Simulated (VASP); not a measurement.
# MnSe (Fm-3m) in VASP: a series of runs

Runs on MnSe. Level: LDA. Tasks: single point.

All numbers are computed with VASP 6.6.1; they aren't measurements. Logs are shortened: lines on timing, memory, paths and dates and some standing lists are left out, and cuts for length are marked.

### 1 The cell of the first run

Symmetry: Fm-3m, No. 225, cubic system. The conventional cell has a = 5.074 Å, b = 5.074 Å, c = 5.074 Å, α = 90.00°, β = 90.00°, γ = 90.00°. Within 3.3 Å of Mn (site symmetry m-3m) lie 6 Se at 2.54 Å. Within 3.3 Å of Se (site symmetry m-3m) lie 6 Mn at 2.54 Å.

### 2 Single point, LDA, collinear spin, ferromagnetic start (16.33 Å³/atom)

Input file INCAR:

```
  PREC = Accurate
  ENCUT = 520
  EDIFF = 1E-6
  ISMEAR = 0
  SIGMA = 0.2
  LREAL = False
  LASPH = True
  NELM = 150
  ALGO = Normal
  ISIF = 2
  LWAVE = False
  LCHARG = False
  ISPIN = 2
  MAGMOM = 3.93 0
  LORBIT = 11
  LMAXMIX = 4
  NBANDS = 20
```

Input file KPOINTS:

```
regular mesh
0
Gamma
  14 14 14
```

Input file POSCAR:

```
MnSe
1.0
    0.0000000000      2.5368966552      2.5368966552
    2.5368966552      0.0000000000      2.5368966552
    2.5368966552      2.5368966552      0.0000000000
Mn Se
1 1
Direct
    0.0000000000      0.0000000000      0.0000000000
    0.5000000000      0.5000000000      0.5000000000
```

Potentials or basis: VASP PAW LDA potentials, release 64 (Mn_pv, Se).

Command:

```bash
> cat potpaw_LDA.64/Mn_pv/POTCAR potpaw_LDA.64/Se/POTCAR > POTCAR
> mpirun -np 1 vasp_std > vasp.out
```

OUTCAR:

```text
PREC = Accurate
   ENCUT = 520
   EDIFF = 1E-6
   ISMEAR = 0
   LREAL = False
   LASPH = True
   NELM = 150
   ISIF = 2
   ISPIN = 2
   LORBIT = 11

 ion  position               nearest neighbor table
   1  0.000  0.000  0.000-   2 2.54   2 2.54   2 2.54   2 2.54   2 2.54   2 2.54
   2  0.500  0.500  0.500-   1 2.54   1 2.54   1 2.54   1 2.54   1 2.54   1 2.54

  LATTYP: Found a face centered cubic cell.
 ALAT       =     5.0737933104

  Lattice vectors:

 A1 = (   0.0000000000,   2.5368966552,   2.5368966552)
 A2 = (   2.5368966552,   0.0000000000,   2.5368966552)
 A3 = (   2.5368966552,   2.5368966552,   0.0000000000)

Analysis of symmetry for initial positions (statically):
=====================================================================
 Subroutine PRICEL returns:
 Original cell was already a primitive cell.

 Routine SETGRP: Setting up the symmetry group for a
 face centered cubic supercell.

 Subroutine GETGRP returns: Found 48 space group operations
 (whereof 48 operations were pure point group operations)
 out of a pool of 48 trial point group operations.

The static configuration has the point symmetry O_h .

Analysis of symmetry for dynamics (positions and initial velocities):
=====================================================================
 Subroutine PRICEL returns:
 Original cell was already a primitive cell.

 Routine SETGRP: Setting up the symmetry group for a
 face centered cubic supercell.

 Subroutine GETGRP returns: Found 48 space group operations
 (whereof 48 operations were pure point group operations)
 out of a pool of 48 trial point group operations.

The dynamic configuration has the point symmetry O_h .

Analysis of structural, dynamic, and magnetic symmetry:
=====================================================================
 Subroutine PRICEL returns:
 Original cell was already a primitive cell.

 Routine SETGRP: Setting up the symmetry group for a
 face centered cubic supercell.

 Subroutine GETGRP returns: Found 48 space group operations
 (whereof 48 operations were pure point group operations)
 out of a pool of 48 trial point group operations.

The overall configuration has the point symmetry O_h .

 Subroutine INISYM returns: Found 48 space group operations
 (whereof 48 operations are pure point group operations),
 and found     1 'primitive' translations

----------------------------------------------------------------------------------------

                                     Primitive cell

  volume of cell :      32.6541

  direct lattice vectors                    reciprocal lattice vectors
     0.000000000  2.536896655  2.536896655    -0.197091198  0.197091198  0.197091198
     2.536896655  0.000000000  2.536896655     0.197091198 -0.197091198  0.197091198
     2.536896655  2.536896655  0.000000000     0.197091198  0.197091198 -0.197091198

  length of vectors
     3.587713656  3.587713656  3.587713656     0.341371968  0.341371968  0.341371968

  position of ions in fractional coordinates (direct lattice)
     0.000000000  0.000000000  0.000000000
     0.500000000  0.500000000  0.500000000

  ion indices of the primitive-cell ions
   primitive index   ion index
                 1           1
                 2           2

----------------------------------------------------------------------------------------

 KPOINTS: regular mesh

Automatic generation of k-mesh.
 Grid dimensions read from file:
 generate k-points for:   14   14   14

 Generating k-lattice:

  Cartesian coordinates                     Fractional coordinates (reciprocal lattice)
    -0.014077943  0.014077943  0.014077943     0.071428571  0.000000000  0.000000000
     0.014077943 -0.014077943  0.014077943     0.000000000  0.071428571  0.000000000
     0.014077943  0.014077943 -0.014077943     0.000000000  0.000000000  0.071428571

  Length of vectors
     0.024383712  0.024383712  0.024383712

  Shift w.r.t. Gamma in fractional coordinates (k-lattice)
     0.000000000  0.000000000  0.000000000

 Subroutine IBZKPT returns following result:
 ===========================================

 Found    104 irreducible k-points:

 Following reciprocal coordinates:
            Coordinates               Weight
  0.000000  0.000000  0.000000      1.000000
  0.071429  0.000000  0.000000      8.000000
  0.142857  0.000000  0.000000      8.000000
  0.214286  0.000000  0.000000      8.000000
  0.285714  0.000000  0.000000      8.000000
  0.357143  0.000000  0.000000      8.000000
[... 16 lines left out ...]
  0.214286  0.142857  0.000000     24.000000
  0.285714  0.142857  0.000000     24.000000
 [... further k-points ...]
   k-points           NKPTS =    104   k-points in BZ     NKDIM =    104   number of bands    NBANDS=     20
   number of dos      NEDOS =    301   number of ions     NIONS =      2
   total plane-waves  NPLWV =  21952
   dimension x,y,z NGX =    28 NGY =   28 NGZ =   28
   dimension x,y,z NGXF=    56 NGYF=   56 NGZF=   56
   ions per type =               1   1
   NGX,Y,Z   is equivalent  to a cutoff of  12.97, 12.97, 12.97 a.u.
   NGXF,Y,Z  is equivalent  to a cutoff of  25.95, 25.95, 25.95 a.u.
 SYSTEM =  unknown system
   PREC   = accura    normal or accurate (medium, high low for compatibility)
   ISTART =      0    job   : 0-new  1-cont  2-samecut
   ICHARG =      2    charge: 1-file 2-atom 10-const
   ISPIN  =      2    spin polarized calculation?
   LNONCOLLINEAR =      F non collinear calculations
   LSORBIT =      F    spin-orbit coupling
   LASPH  =      T    aspherical Exc in radial PAW
   ENCUT  =  520.0 eV  38.22 Ry    6.18 a.u.   6.67  6.67  6.67*2*pi/ulx,y,z
   NELM   =    150;   NELMIN=  2; NELMDL= -5     # of ELM steps
   EDIFF  = 0.1E-05   stopping-criterion for ELM
   LREAL  =      F    real-space projection
   EDIFFG = 0.1E-04   stopping-criterion for IOM
   NSW    =      0    number of steps for IOM
   IBRION =     -1    ionic relax: 0-MD 1-quasi-New 2-CG
   NFREE  =      0    steps in history (QN), initial steepest desc. (CG)
   ISIF   =      2    stress and relaxation
   ISYM   =      2    0-nonsym 1-usesym 2-fastsym
   POTIM  = 0.5000    time-step for ionic-motion
   TEBEG  =    0.0;   TEEND  =   0.0 temperature during run
   PSTRESS=    0.0 pullay stress
   NELECT =      19.0000    total number of electrons
   NUPDOWN=      -1.0000    fix difference up-down
   EMIN   =  10.00;   EMAX   =-10.00  energy-range for DOS
   EFERMI =   0.00;   METHOD = LEGACY
   ISMEAR =     0;   SIGMA  =   0.20  broadening in eV -4-tet -1-fermi 0-gaus
   EFERMI_NEDOS =   21; number of points for ismear=-14 and -15
   IALGO  =     38    algorithm
   IMIX   =      4    mixing-type and parameters
     AMIX     =   0.40;   BMIX     =  1.00
     AMIX_MAG =   1.60;   BMIX_MAG =  1.00
  volume/ion in A,a.u.               =      16.33       110.18
  Fermi-wavevector in a.u.,A,eV,Ry     =   1.366721  2.582729 25.414687  1.867927
  Thomas-Fermi vector in A             =   2.492837
   LORBIT       =     11    0 simple, 1 ext, 2 COOP (PROOUT), +10 PAW based schemes
   GGA     = CA    functional components
   LHFCALC =     F    Hartree Fock is set to
   AEXX    =    0.0000 exact exchange contribution
   IVDW    =     0    specifies the selected vdW correction
   LEPSILON=     F    determine dielectric tensor
   LRPA    =     F    only Hartree local field effects (RPA)
 spin polarized calculation
 Gauss-broadening in eV      SIGMA  =   0.20
  energy-cutoff  :      520.00
  volume of cell :       32.65
 maximum number of plane-waves:       903
   NGX = 13   NGY = 13   NGZ = 13

 number of electron      19.0000013 magnetization       3.7872638

 Free energy of the ion-electron system (eV)
  ---------------------------------------------------
  ext. energy  EPLUGINS =         0.00000000
  ---------------------------------------------------
  free energy    TOTEN  =       -14.35089951 eV

  energy without entropy =      -14.31873264  energy(sigma->0) =      -14.33481607

 E-fermi :   7.7454     XC(G=0): -11.6851

 val. band max:        7.7388604011   @ k =  -0.4286   0.2857   0.0714
 cond. band min:       7.7477599680   @ k =   0.5000   0.2857   0.1429
 fundamental gap:      0.0088995669
 Fermi energy:         7.7454227550

 spin component 1

 k-point     1 :       0.0000    0.0000    0.0000
  band No.  band energies     occupation
      1     -41.7769      1.00000
      2     -41.7769      1.00000
      3     -41.7769      1.00000
      4      -8.1100      1.00000
      5       4.7672      1.00000
      6       4.7672      1.00000
[... 12 lines left out ...]
     19      20.2429      0.00000
     20      20.2429      0.00000
[... 507 lines left out ...]
 k-point    24 :       0.2857    0.1429    0.0000
  band No.  band energies     occupation
      1     -41.7839      1.00000
      2     -41.7789      1.00000
      3     -41.7785      1.00000
      4      -7.2785      1.00000
      5       2.0700      1.00000
      6       3.4698      1.00000
[... 12 lines left out ...]
     19      21.0241      0.00000
     20      24.2026      0.00000

 [... further k-points ...]

 spin component 2

 k-point     1 :       0.0000    0.0000    0.0000
  band No.  band energies     occupation
      1     -38.3929      1.00000
      2     -38.3929      1.00000
      3     -38.3929      1.00000
      4      -7.8836      1.00000
      5       6.5005      1.00000
      6       6.5005      1.00000
[... 12 lines left out ...]
     19      21.2287      0.00000
     20      21.2287      0.00000
[... 507 lines left out ...]
 k-point    24 :       0.2857    0.1429    0.0000
  band No.  band energies     occupation
      1     -38.4018      1.00000
      2     -38.3953      1.00000
      3     -38.3949      1.00000
      4      -7.0724      1.00000
      5       2.7324      1.00000
      6       4.5116      1.00000
[... 12 lines left out ...]
     19      21.7331      0.00000
     20      24.7631      0.00000

 [... further k-points ...]

------------------------ aborting loop because EDIFF is reached ----------------------------------------

  FORCE on cell =-STRESS in cart. coord.  units (eV):
  Direction    XX          YY          ZZ          XY          YZ          ZX
  --------------------------------------------------------------------------------------
  -------------------------------------------------------------------------------------
  Total        0.1945663      0.1945663      0.1945663      0.0000000      0.0000000      0.0000000
  in kB        9.5464043      9.5464043      9.5464043      0.0000000      0.0000000      0.0000000
  external PRESSURE =       9.5464043 kB  Pullay stress =       0.0000000 kB

 VOLUME and BASIS-vectors are now :
 -----------------------------------------------------------------------------
  energy-cutoff  :      520.00
  volume of cell :       32.65
      direct lattice vectors                 reciprocal lattice vectors
     0.000000000  2.536896655  2.536896655    -0.197091198  0.197091198  0.197091198
     2.536896655  0.000000000  2.536896655     0.197091198 -0.197091198  0.197091198
     2.536896655  2.536896655  0.000000000     0.197091198  0.197091198 -0.197091198

 POSITION                                       TOTAL-FORCE (eV/Angst)
 -----------------------------------------------------------------------------------
      0.00000      0.00000      0.00000         0.000000      0.000000      0.000000
      2.53690      2.53690      2.53690         0.000000      0.000000     -0.000000
 -----------------------------------------------------------------------------------
    total drift:                               -0.000000      0.000000      0.000000

  FREE ENERGIE OF THE ION-ELECTRON SYSTEM (eV)
  ---------------------------------------------------
  free  energy   TOTEN  =       -14.3508995079 eV

  energy  without entropy=      -14.3187326383  energy(sigma->0) =      -14.33481607

 total charge

# of ion       s       p       d       tot
------------------------------------------
    1        0.263   6.215   5.114  11.592
    2        1.452   2.416   0.073   3.941
--------------------------------------------------
tot          1.715   8.631   5.187  15.533

 magnetization (x)

# of ion       s       p       d       tot
------------------------------------------
    1        0.052   0.037   3.414   3.503
    2        0.023   0.013   0.020   0.055
--------------------------------------------------
tot          0.075   0.050   3.433   3.558
```

Run time: 2.3 min. Hardware: 1 thread of Intel Xeon 8481C, shared host; peak memory 0.23 GiB.

Results:

```yaml
Free_energy: -14.3509 eV
Pressure: 1.0 GPa
Net_moment: 3.79 μB per cell
Site_moments: Mn +3.50; Se +0.06 μB
Valence_electrons_inside_the_program's_atomic_spheres: Mn 11.59; Se 3.94
```

Caveat: a cell with one magnetic atom can't hold antiferromagnetic order, which such compounds often take; semilocal functionals often make such compounds metallic where correlation or magnetic order opens a gap, which also shifts bond lengths.

### 3 Single point, LDA, collinear spin, ferromagnetic start (16.99 Å³/atom)

This run uses another cell than the first one, of 16.99 Å³/atom.

Input file INCAR:

```
SYSTEM = MnSe
  PREC = Accurate
  ENCUT = 520
  EDIFF = 1E-6
  ISMEAR = 0
  SIGMA = 0.2
  LREAL = .FALSE.
  LASPH = .TRUE.
  NELM = 150
  ALGO = Normal
  ISIF = 2
  LWAVE = .FALSE.
  LCHARG = .FALSE.
  ISPIN = 2
  MAGMOM = 3.93 0
  LORBIT = 11
  LMAXMIX = 4
  GGA = CA
  NBANDS = 20
```

Input file KPOINTS:

```
Automatic mesh
0
G
  14 14 14
  0 0 0
```

Input file POSCAR:

```
MnSe
1.0
    0.0000000000      2.5709530231      2.5709530231
    2.5709530231      0.0000000000      2.5709530231
    2.5709530231      2.5709530231      0.0000000000
Mn Se
1 1
Direct
    0.0000000000      0.0000000000      0.0000000000
    0.5000000000      0.5000000000      0.5000000000
```

Potentials or basis: VASP PAW LDA potentials, release 64 (Mn_pv, Se).

Command:

```bash
> cat potpaw_LDA.64/Mn_pv/POTCAR potpaw_LDA.64/Se/POTCAR > POTCAR
> mpirun -np 1 vasp_std > vasp.out
```

Run time: 2.8 min. Hardware: 1 thread of Intel Xeon 8481C, shared host; peak memory 0.23 GiB.

The run converged. Its results:

| Property | Result |
| --- | --- |
| Free energy | -14.3456 eV |
| Pressure | -2.1 GPa |
| Net moment | 3.93 μB per cell |
| Site moments | Mn +3.62; Se +0.06 μB |
| Valence electrons inside the program's atomic spheres | Mn 11.54; Se 3.92 |

Levels at points of the mesh, in eV from the Fermi level:
Spin up:
```
           k point  band 10  band 11  band 12  band 13  band 14  band 15
(0.00, 0.00, 0.00)    -1.46    -1.46    -1.46     2.50     9.05     9.05
(0.50, 0.00, 0.00)    -1.96     1.37     1.37     2.81     5.44     5.44
(0.50, 0.50, 0.00)    -2.16    -2.16    -1.63     0.95     5.58    12.03
```
Spin down:
| k point | band 5 | band 6 | band 7 | band 8 | band 9 | band 10 | band 11 | band 12 |
| --- | --- | --- | --- | --- | --- | --- | --- | --- |
| (0.00, 0.00, 0.00) | -1.26 | -1.26 | -1.26 | -0.32 | -0.32 | -0.32 | -0.17 | -0.17 |
| (0.50, 0.00, 0.00) | -7.17 | -3.65 | -3.65 | 0.71 | 0.71 | 0.96 | 3.20 | 3.44 |
| (0.50, 0.50, 0.00) | -6.20 | -3.30 | -3.30 | -1.54 | 0.29 | 0.99 | 0.99 | 1.17 |

Caveat: a cell with one magnetic atom can't hold antiferromagnetic order, which such compounds often take; semilocal functionals often make such compounds metallic where correlation or magnetic order opens a gap, which also shifts bond lengths. With open d or f shells a metallic result of LDA can be an artefact of self-interaction; +U or a hybrid may open a gap.
